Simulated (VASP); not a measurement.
**Te2Pt: single point with PBEsol+U**

Te2Pt:

```
Te Pt
1.0
     4.01800    0.00000    0.00000
    -2.00900    3.47969    5.21200
     0.00000    0.00000   10.42400
Te Pt
4 2
Direct
  0.33333 0.66667 0.79167
  0.66667 0.33333 0.20833
  0.33333 0.66667 0.29167
  0.66667 0.33333 0.70833
  0.00000 0.00000 0.00000
  0.00000 0.00000 0.50000
```

```yaml
Program: VASP 6.6.1
Task: single point
Functional: PBEsol
Potentials_or_basis: VASP PAW PBE potentials, release 64 (Te, Pt)
Cutoff: 500 eV
k_mesh: 6 × 6 × 6
Occupations: gaussian, width 0.05 eV
Spin: collinear spin
Starting_moments: "[0.0, 0.0, 0.0, 0.0, 2.0, 2.0] μB"
Fixed_moment: 4 μB
Hubbard_terms: Pt d U = 5.0 eV
Dipole_correction: no
Further_INCAR_settings: ALGO = Normal; EDIFF = 1e-06; NBANDS = 35
```

```
Pressure                                              : 4.0 GPa
Largest force                                         : 0.870 eV/Å
Net moment                                            : 4.00 μB per cell
Site moments                                          : Te +0.42; Pt +0.57 μB
Valence electrons inside the program's atomic spheres : Te 3.31; Pt 9.89
```

Forces in eV/Å, atoms in the order of the input:
```
Te   0.000  0.006  0.870
Te   0.000 -0.006 -0.870
Te   0.000  0.006  0.870
Te   0.000 -0.006 -0.870
Pt   0.000  0.000  0.000
Pt   0.000  0.000  0.000
```

Stress tensor (GPa, compression positive):
```
 3.88  0.00  0.00
 0.00  3.78 -0.05
 0.00 -0.05  4.26
```

Eigenvalues of the final occupation matrices:
```csv
site,spin,trace,eigenvalues
site 5 d,1,4.60,0.91 0.91 0.93 0.93 0.93
site 5 d,2,4.12,0.71 0.71 0.90 0.90 0.90
site 6 d,1,4.60,0.91 0.91 0.93 0.93 0.93
site 6 d,2,4.12,0.71 0.71 0.90 0.90 0.90
```

It took 9.4 min on 1 thread of Intel(R) Xeon(R) 6975P-C (Granite Rapids) (shared host), peak memory 0.73 GiB.

Caveat: the cell stands under pressure; the PAW data sets were made with another functional, which shifts forces and pressure a little; spin-orbit coupling is left out, which moves the levels of the heavy elements; the total moment is fixed, so each spin has its own Fermi level; the U is typed as a test and isn't derived for this compound.
